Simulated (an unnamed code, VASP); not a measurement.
**One calculation of Ti3Zn, two programs**

```
Ti Zn
1.0
     3.91006    0.03500    0.03500
     0.03500    3.91006    0.03500
     0.03500    0.03500    3.91006
Ti Zn
3 1
Direct
  0.00000 0.50000 0.50000
  0.50000 0.00000 0.50000
  0.50000 0.50000 0.00000
  0.00000 0.00000 0.00000
```

Alike in both runs: task single point; functional LDA; k mesh 12 × 12 × 12; occupations gaussian, width 0.15 eV; no spin polarisation.

|  | VASP | unnamed code |
| --- | --- | --- |
| version | VASP 6.6.1 | unnamed code |
| potentials or method | VASP PAW LDA potentials, release 64 (Ti_sv, Zn) | scalar-relativistic, plane waves, PAW |
| plane-wave cutoff (eV) | 520 | 520 |
| valence electrons in the cell | 48 | 48 |

```tsv
	VASP	unnamed code	unnamed code less VASP
gap on the k mesh at the Fermi level (eV)	none	none	-
pressure (GPa)	0.3	0.1	-0.18
traceless stress, the component that is largest in VASP (GPa)	-1.38	-1.37	+0.003
```

LDA's correlation is that of Perdew and Zunger in VASP and of Perdew and Wang (1992) in the unnamed code. A gap of «none» marks a metal or a gap that the smearing closes.

How long it took:

- unnamed code: 7.5 s of wall time on 2 threads of an Intel Xeon Platinum 8488C (Sapphire Rapids), started by `dft run input.yaml --threads 2 --pin off --max-ram 4096MiB --backend cpu --events-out ev --progress --plain --runs-dir out`.

Each time is that of a single run on a shared host, so it is rough. A run may also have computed things that aren't shown. The unnamed code was a development build.
